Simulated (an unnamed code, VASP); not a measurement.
**Te3W: VASP beside the unnamed code**

```
Te W
1.0
     4.57187    0.00000    0.00000
     0.00000    4.57187    0.00000
     0.00000    0.00000    4.57187
Te W
3 1
Direct
  0.00000 0.50000 0.50000
  0.50000 0.00000 0.50000
  0.50000 0.50000 0.00000
  0.00000 0.00000 0.00000
```

Alike in both runs: functional PBE; k mesh 4 × 4 × 4; occupations gaussian, width 0.1 eV; no spin polarisation.

The unnamed code relaxed the structure, and its values are those at the end. VASP's run is a single point on that final structure, the one shown.

|  | VASP | unnamed code |
| --- | --- | --- |
| version | VASP 6.6.1 | unnamed code |
| potentials or method | VASP PAW PBE potentials, release 64 (Te, W_sv) | scalar-relativistic, plane waves, PAW |
| plane-wave cutoff (eV) | 500 | 420 |
| valence electrons in the cell | 32 | 62 |

VASP gave:

| Quantity | Value |
| --- | --- |
| gap on the k mesh at the Fermi level (eV) | none |
| pressure (GPa) | 0.1 |

Problem. Which values does the unnamed code return?

Solution. gap on the k mesh at the Fermi level (eV): none; pressure (GPa): 0.2.

A gap of «none» marks a metal or a gap that the smearing closes. The functional is the same, so the differences come from potentials, cutoffs and numerics. VASP's potentials hold 32 valence electrons a cell and the unnamed code's 62, so a difference there can come from the potentials and not from the codes.

Neither program's run includes spin-orbit coupling.

How long it took:

|  | VASP | unnamed code |
| --- | --- | --- |
| wall time | not given | 10 s |
| run on | 1 core | 1 thread |
| processor | Intel Xeon 6975P-C (Granite Rapids) | Arm Neoverse V2 |
| launch command | `mpirun -np 1 vasp_std > vasp.out` | `dft run input.yaml --threads 1 --pin off --max-ram 2560MiB --backend cpu --events-out ev --progress --plain --runs-dir out` |

Each run was timed once on a shared host, so it is rough. The unnamed code's time covers its whole relaxation, of 4 steps. The unnamed code was a development build. These times show the scale of the cost.
